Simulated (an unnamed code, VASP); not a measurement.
**One calculation of TiIn5, two programs**

File INCAR:

```
PREC = Accurate
ENCUT = 600
EDIFF = 1E-6
ISMEAR = 0
SIGMA = 0.1
LREAL = F
LASPH = T
NELM = 60
ALGO = Fast
ISIF = 3
LWAVE = F
LCHARG = F
GGA = PE
IBRION = 2
NSW = 90
EDIFFG = -0.04
```

Contents of KPOINTS:

```
regular mesh
0
Gamma
  4 4 4
```

The input POSCAR:

```
TiIn5
1.0
   -3.3983095600      3.3983095600      3.3939298700
    3.3983095600     -3.3983095600      3.3939298700
    3.3983095600      3.3983095600     -3.3939298700
Ti In
1 5
Direct
    0.0000000000      0.0000000000      0.0000000000
    0.7792962200      0.7792962200      0.5585924400
    0.2207037800      0.2207037800      0.4414075600
    0.7792962200      0.2207037800      0.0000000000
    0.2207037800      0.7792962200      0.0000000000
    0.5000000000      0.5000000000      0.0000000000
```

Input for the unnamed code:

```yaml
crystal:
  lattice:
    - [-3.39830956, 3.39830956, 3.39392987]
    - [3.39830956, -3.39830956, 3.39392987]
    - [3.39830956, 3.39830956, -3.39392987]
  atoms:
    - { symbol: Ti, position: [0.0, 0.0, 0.0] }
    - { symbol: In, position: [0.77929622, 0.77929622, 0.55859244] }
    - { symbol: In, position: [0.22070378, 0.22070378, 0.44140756] }
    - { symbol: In, position: [0.77929622, 0.22070378, 0.0] }
    - { symbol: In, position: [0.22070378, 0.77929622, 0.0] }
    - { symbol: In, position: [0.5, 0.5, 0.0] }
basis:
  ecutwfc: 420
kpoints:
  mp_grid: { grid: [4, 4, 4] }
hamiltonian:
  xc: pbe
scf:
  occupations: { method: gaussian, width: 0.1 }
  lower_state_search: "off"
output:
  forces: true
  stress: true
  eigenvalues: true
relax:
  adjacent_minimum: "off"
  f_tol: 0.04
  max_steps: 70
  cell: { stress_tol: 0.4 }
```

Alike in both runs: task relaxation of cell and atoms; functional PBE; k mesh 4 × 4 × 4; occupations gaussian, width 0.1 eV; no spin polarisation.

|  | VASP | unnamed code |
| --- | --- | --- |
| version | VASP 6.6.1 | unnamed code |
| potentials or method | VASP PAW PBE potentials, release 64 (Ti_sv, In_d) | scalar-relativistic, plane waves, PAW |
| plane-wave cutoff (eV) | 600 | 420 |
| valence electrons in the cell | 77 | 77 |

The unnamed code gave:

| Quantity | Value |
| --- | --- |
| gap on the k mesh at the Fermi level, each at its own relaxed structure (eV) | none |
| relaxed volume (Å³/atom) | 31.99 |
| relaxed length of the cell vector where the two differ most in proportion (Å) | 6.384 |

Question: What did VASP give for the same quantities?

Answer: gap on the k mesh at the Fermi level, each at its own relaxed structure (eV): none; relaxed volume (Å³/atom): 32.15; relaxed length of the cell vector where the two differ most in proportion (Å): 6.397.

A gap of «none» marks a metal or a gap that the smearing closes.

Noted on VASP's run: the volume moved by over 15 %.

Cost of the runs:

|  | unnamed code | VASP |
| --- | --- | --- |
| wall time | 31 s | not given |
| run on | 1 thread | 1 core |
| processor | Intel Xeon 6975P-C (Granite Rapids) | AMD EPYC 9R45 (Zen 5) |
| launch command | `dft run input.yaml --threads 1 --pin off --max-ram 2560MiB --backend cpu --events-out ev --progress --plain --runs-dir out` | `mpirun -np 1 vasp_std > vasp.out` |

Each run was timed once on a host shared with other jobs, which can slow it. The unnamed code's time covers its whole relaxation, of 9 steps. The unnamed code was a development build.
